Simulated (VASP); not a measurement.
Set up this calculation in VASP 6.6.1, as the native input.

- Task: single point
- Functional: PBEsol
- Potentials or basis: VASP PAW PBE potentials, release 64 (Ti_sv, C)
- Cutoff: 520 eV
- k mesh: 14 × 14 × 14
- Occupations: fermi-dirac, width 0.03 eV
- Spin: no spin polarisation
- Dipole correction: no
- Further INCAR settings: ALGO = Normal; EDIFF = 1e-06; NBANDS = 15

The structure of TiC lies in POSCAR:

```
TiC
1.0
    0.0216400000      2.1748200000      2.1748200000
    2.1748200000      0.0216400000      2.1748200000
    2.1748200000      2.1748200000      0.0216400000
Ti C
1 1
Direct
    0.0000000000      0.0000000000      0.0000000000
    0.5000000000      0.5000000000      0.5000000000
```

This cell differs from its parent crystal: equal xy, yz and zx shear strains of +1 %.

These files were run (other wordings do the same):

INCAR

```
SYSTEM = TiC
PREC = Accurate
ENCUT = 520
EDIFF = 1E-6
ISMEAR = -1
SIGMA = 0.03
LREAL = .False.
LASPH = .True.
NELM = 80
ALGO = Normal
ISIF = 2
LWAVE = .False.
LCHARG = .False.
GGA = PS
NBANDS = 15
```

KPOINTS

```
Automatic mesh
0
Gamma
  14 14 14
  0 0 0
```

Potentials or basis: VASP PAW PBE potentials, release 64 (Ti_sv, C).

The run is started by

```bash
$ cat potpaw_PBE.64/Ti_sv/POTCAR potpaw_PBE.64/C/POTCAR > POTCAR
$ mpirun -np 1 vasp_std > vasp.out
```

Results of the run:

```json
{"Pressure": "-5.9 GPa", "Band gap on the k mesh": "zero (bands 8 and 9 overlap by 1.06 eV)"}
```

Caveat: the cell differs from its parent crystal (equal xy, yz and zx shear strains of +1 %); the cell stands under tension; the PAW data sets were made with another functional, which shifts forces and pressure a little.

It took 64 s on 1 thread of Intel(R) Xeon(R) Platinum 8259CL CPU @ 2.50GHz (Skylake/Cascade Lake), with other jobs on the host, peak memory 0.21 GiB.
